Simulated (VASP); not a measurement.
Si, 2 atoms in the cell. The cell holds a slab with vacuum, 2 atoms: a = 4.117 Å, b = 4.117 Å, c = 28.000 Å, α = 90.00°, β = 90.00°, γ = 120.00°.  This cell differs from its parent crystal: biaxial strain +0.070, then relaxed in part.

| Item | Value |
| --- | --- |
| Program | VASP 6.6.1 |
| Task | single point |
| Functional | PBE |
| Dispersion | D3(BJ) |
| Potentials or basis | VASP PAW PBE potentials, release 64 (Si) |
| Cutoff | 520 eV |
| k mesh | 15 × 15 × 1 |
| Occupations | gaussian, width 0.1 eV |
| Spin | no spin polarisation |
| Dipole correction | yes |
| Further INCAR settings | ALGO = Normal; EDIFF = 1e-06; NBANDS = 11 |

Potentials or basis: VASP PAW PBE potentials, release 64 (Si).

Run with:

```sh
$ cat potpaw_PBE.64/Si/POTCAR > POTCAR
$ mpirun -np 1 vasp_std > vasp.out
```

Hardware: 1 thread of AMD EPYC 9R45 96-Core Processor (Zen 5) (shared host).

Question: How long does it take, and how much memory?

Answer: Wall time 2 min on 1 thread of AMD EPYC 9R45 96-Core Processor (Zen 5), on a shared host, peak memory 0.5 GiB. Counts: scf iterations 21, k points 27.
